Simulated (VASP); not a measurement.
ZrS3: single point with PBE

The system is ZrS3.

```
CELL_PARAMETERS angstrom
5.68710 0.00000 0.00000
-2.84355 4.92517 0.00000
0.00000 0.00000 4.89678
ATOMIC_POSITIONS crystal
Zr 0.33333 0.66667 0.25000
Zr 0.66667 0.33333 0.75000
S 0.81988 0.63977 0.25000
S 0.18012 0.81988 0.75000
S 0.36023 0.18012 0.25000
S 0.18012 0.36023 0.75000
S 0.81988 0.18012 0.25000
S 0.63977 0.81988 0.75000
```

```json
{
  "Program": "VASP 6.6.1",
  "Task": "single point",
  "Functional": "PBE",
  "Potentials or basis": "VASP PAW PBE potentials, release 64 (Zr_sv, S)",
  "Cutoff": "520 eV",
  "k mesh": "6 × 6 × 4",
  "Occupations": "gaussian, width 0.1 eV",
  "Spin": "no spin polarisation",
  "Dipole correction": "no",
  "Further INCAR settings": "ALGO = Normal; EDIFF = 1e-06; NBANDS = 40"
}
```

The pressure is -0.2 GPa and the largest force is 0.018 eV/Å. The band gap on the k mesh is zero (band 30 reaches 9.36 eV, above the bottom of band 31 at 8.17 eV).

Forces on the atoms (eV/Å):
```
Zr   0.000  0.000  0.000
Zr   0.000  0.000  0.000
S    0.000  0.018  0.000
S   -0.016  0.009  0.000
S   -0.016 -0.009  0.000
S    0.000 -0.018  0.000
S    0.016 -0.009  0.000
S    0.016  0.009  0.000
```

Stress tensor (GPa, compression positive):
```
-0.29  0.00  0.00
 0.00 -0.29  0.00
 0.00  0.00 -0.13
```

Levels at points of the mesh, in eV from the Fermi level:
| k point | band 26 | band 27 | band 28 | band 29 | band 30 | band 31 | band 32 | band 33 | band 34 | band 35 |
| --- | --- | --- | --- | --- | --- | --- | --- | --- | --- | --- |
| (0.00, 0.00, 0.00) | -1.44 | -1.20 | 0.18 | 0.18 | 0.60 | 0.94 | 1.28 | 1.28 | 1.60 | 1.60 |
| (0.50, 0.00, 0.00) | -2.19 | -1.83 | -1.74 | -1.66 | -0.76 | 0.37 | 0.78 | 1.24 | 1.48 | 1.80 |
| (0.00, 0.00, 0.50) | -1.08 | -0.30 | -0.30 | 0.48 | 0.48 | 0.48 | 0.48 | 1.22 | 1.22 | 1.37 |
| (0.50, 0.00, 0.50) | -2.18 | -1.96 | -1.96 | -0.35 | -0.35 | 0.21 | 0.21 | 1.13 | 1.13 | 1.93 |

It took 95 s on 1 thread of AMD EPYC 7R43 64-Core Processor (Zen 3) (shared host), peak memory 0.24 GiB.
